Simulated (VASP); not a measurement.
The system is SiO2.

```
Si O
1.0
     0.00000    2.26417    2.26417
     2.26417    0.00000    2.26417
     2.26417    2.26417    0.00000
Si O
1 2
Direct
  0.00000 0.00000 0.00000
  0.25000 0.25000 0.25000
  0.75000 0.75000 0.75000
```

Base run:

```yaml
Program: VASP 6.6.1
Functional: PBE
Potentials_or_basis: VASP PAW PBE potentials, release 64 (Si, O)
Cutoff: 600 eV
k_mesh: 6 × 6 × 6
Occupations: gaussian, width 0.01 eV
Spin: no spin polarisation
```

Its results: band gap on the k mesh 2.06 eV; pressure 10.0 GPa.

The run is repeated on the same cell with these changes: functional from PBE to PBE-based global hybrid with 100 % exact exchange; cutoff from 600 eV to 520 eV; k mesh from 6 × 6 × 6 to 4 × 4 × 4. What comes out?

Band gap on the k mesh 11.71 eV; pressure -40.8 GPa.

Several settings changed at once.

Caveats: some runs use coarse meshes; the structure was generated, so it needn't be the stable form of SiO2; the cell stands under pressure (at least some runs); the PAW data sets were made with another functional, which shifts forces and pressure a little (at least some runs).

A k mesh can miss the band edges.

Timing: of two timed runs behind this (inputs of 3 atoms), the shorter took 8.9 s of wall time and the longer 4.2 min, on one MPI rank of Intel Xeon 8259CL. Of these: PBE single point, 8.9 s. Launch command: `mpirun -np 1 vasp_std > vasp.out`. The hosts were shared with other jobs, which can slow a run.
